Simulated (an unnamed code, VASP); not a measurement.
## Two plane-wave programs on SiCl3

```xyz
8
Lattice="3.1050 5.3780 0.0000 -3.1050 5.3780 0.0000 0.0000 -3.5853 5.7838" Properties=species:S:1:pos:R:3 pbc="T T T"
Si    0.0000    0.0000    3.1580
Si    0.0000    7.1707    2.6259
Cl    1.0666    1.8258    1.3968
Cl    0.9905    5.3888    1.3968
Cl   -2.0571    3.5414    1.3968
Cl   -1.0666    5.3448    4.3870
Cl   -0.9905    1.7819    4.3870
Cl    2.0571    3.6293    4.3870
```

Alike in both runs: task relaxation of cell and atoms; functional PBE; k mesh 4 × 4 × 4; no spin polarisation.

|  | VASP | unnamed code |
| --- | --- | --- |
| version | VASP 6.6.1 | unnamed code |
| potentials or method | VASP PAW PBE potentials, release 64 (Si, Cl), cutoff 600 eV | PAW plane waves |
| occupations | methfessel-paxton of order 1, width 0.0271 eV | cold, width 0.0271 eV |
| valence electrons in the cell | 50 | 50 |

The unnamed code gave:

```
gap on the k mesh at the Fermi level, each at its own relaxed structure (eV) : none
relaxed volume (Å³/atom)                                                     : 32.17
relaxed cell length with the largest relative difference (Å)                 : 6.530
```

**Question.** Estimate VASP's values.

**Answer.** gap on the k mesh at the Fermi level, each at its own relaxed structure (eV): none; relaxed volume (Å³/atom): 31.69; relaxed cell length with the largest relative difference (Å): 6.491.

A gap of «none» marks a metal or a gap that the smearing closes. The unnamed code's warnings: smearing energy in gap.

Noted on VASP's run: the volume moved by over 15 %.
